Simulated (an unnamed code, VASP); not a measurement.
# One calculation of SnF5, two programs

INCAR

```
PREC = Accurate ; ENCUT = 520
EDIFF = 1E-6 ; ISMEAR = 0
SIGMA = 0.1 ; LREAL = F
LASPH = T ; NELM = 80
ALGO = Normal ; ISIF = 2
LWAVE = F ; LCHARG = F
GGA = PE ; NBANDS = 34
```

The input KPOINTS:

```
Automatic mesh
0
Gamma
  6 6 6
```

POSCAR

```
SnF5
1.0
    2.3210072200      1.3400341500      4.3645910400
   -2.3210072200      1.3400341500      4.3645910400
    0.0000000000     -2.6800682900      4.3645910400
Sn F
1 5
Direct
    0.0000000000      0.0000000000      0.0000000000
    0.1766445000      0.5000000000      0.8233555000
    0.5000000000      0.8233555000      0.1766445000
    0.8233555000      0.1766445000      0.5000000000
    0.3313960100      0.3313960100      0.3313960100
    0.6686039900      0.6686039900      0.6686039900
```

Input for the unnamed code:

```yaml
crystal:
  lattice:
    - [2.32100722, 1.34003415, 4.36459104]
    - [-2.32100722, 1.34003415, 4.36459104]
    - [0.0, -2.68006829, 4.36459104]
  atoms:
    - { symbol: Sn, position: [0.0, 0.0, 0.0] }
    - { symbol: F, position: [0.1766445, 0.5, 0.8233555] }
    - { symbol: F, position: [0.5, 0.8233555, 0.1766445] }
    - { symbol: F, position: [0.8233555, 0.1766445, 0.5] }
    - { symbol: F, position: [0.33139601, 0.33139601, 0.33139601] }
    - { symbol: F, position: [0.66860399, 0.66860399, 0.66860399] }
basis:
  ecutwfc: 420
kpoints:
  mp_grid: { grid: [6, 6, 6] }
hamiltonian:
  xc: pbe
scf:
  occupations: { method: gaussian, width: 0.1 }
  lower_state_search: "off"
output:
  forces: true
  stress: true
  eigenvalues: true
```

Change from the starting cell: species swapped into the MgCu5 type (R32, No. 155).

Alike in both runs: task single point; functional PBE; k mesh 6 × 6 × 6; occupations gaussian, width 0.1 eV; no spin polarisation.

|  | VASP | unnamed code |
| --- | --- | --- |
| version | VASP 6.6.1 | unnamed code |
| potentials or method | VASP PAW PBE potentials, release 64 (Sn_d, F) | scalar-relativistic, plane waves, PAW |
| plane-wave cutoff (eV) | 520 | 420 |
| valence electrons in the cell | 49 | 49 |

The unnamed code gave:

- gap on the k mesh at the Fermi level (eV): none
- pressure (GPa): -16.1
- rms of the force components (eV/Å): 0.218

**Question.** Which values does VASP return?

**Answer.** gap on the k mesh at the Fermi level (eV): none; pressure (GPa): -16.4; rms of the force components (eV/Å): 0.216.

Atom by atom the forces differ by 0.001 eV/Å (rms over components). A gap of «none» marks a metal or a gap that the smearing closes.

Run times:

|  | unnamed code | VASP |
| --- | --- | --- |
| wall time | 3.7 s | not given |
| run on | 1 thread | 1 core |
| processor | Intel Xeon 6975P-C (Granite Rapids) | virtual AMD Turin |
| launch command | `dft run input.yaml --threads 1 --pin off --max-ram 2560MiB --backend cpu --events-out ev --progress --plain --runs-dir out` | `mpirun -np 1 vasp_std > vasp.out` |

Each run was timed once on a host shared with other jobs, which can slow it. A time includes anything else that the run computed. The unnamed code was a development build.
